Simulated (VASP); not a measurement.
## Bi: single point with PBEsol+D3(BJ)

Crystal: Bi.

```
CELL_PARAMETERS angstrom
-1.74273 1.74273 2.53218
1.74273 -1.74273 2.53218
1.74273 1.74273 -2.53218
ATOMIC_POSITIONS crystal
Bi 0.00000 0.00000 0.00000
```

```
Program             : VASP 6.6.1
Task                : single point
Functional          : PBEsol
Dispersion          : D3(BJ)
Potentials or basis : VASP PAW PBE potentials, release 64 (Bi_d)
Cutoff              : 520 eV
k mesh              : 18 × 18 × 18
Occupations         : gaussian, width 0.15 eV
Spin                : no spin polarisation
```

The pressure is -4.1 GPa. The band gap on the k mesh is zero (an odd number of electrons rules out a gap without spin polarisation) and the dispersion energy per atom is -0.530 eV.

Stress tensor (GPa, compression positive):
```
-4.20  0.00  0.00
 0.00 -4.20  0.00
 0.00  0.00 -3.91
```

Levels at points of the mesh, in eV from the Fermi level:
```
           k point  band 3  band 4  band 5  band 6  band 7  band 8  band 9  band 10  band 11  band 12
(0.00, 0.00, 0.00)  -23.04  -22.99  -22.96  -13.73    4.99    4.99    4.99     8.92     9.04    10.78
(0.50, 0.00, 0.00)  -23.03  -22.90  -22.89  -10.81   -5.40    3.17    3.59     7.36     8.57     9.57
(0.50, 0.50, 0.00)  -22.91  -22.89  -22.87   -9.60   -4.51    0.13    0.32     3.93     5.14    16.80
(0.50, 0.50, 0.50)  -22.90  -22.88  -22.88   -9.85   -4.70    0.54    0.54     4.19     5.40    17.30
```

Wall time 3 min on 1 thread of Intel(R) Xeon(R) Platinum 8375C CPU @ 2.90GHz (Ice Lake), on a shared host, peak memory 0.31 GiB.

Caveat: the cell stands under tension; the PAW data sets were made with another functional, which shifts forces and pressure a little; spin-orbit coupling is left out, which moves the levels of the heavy elements.
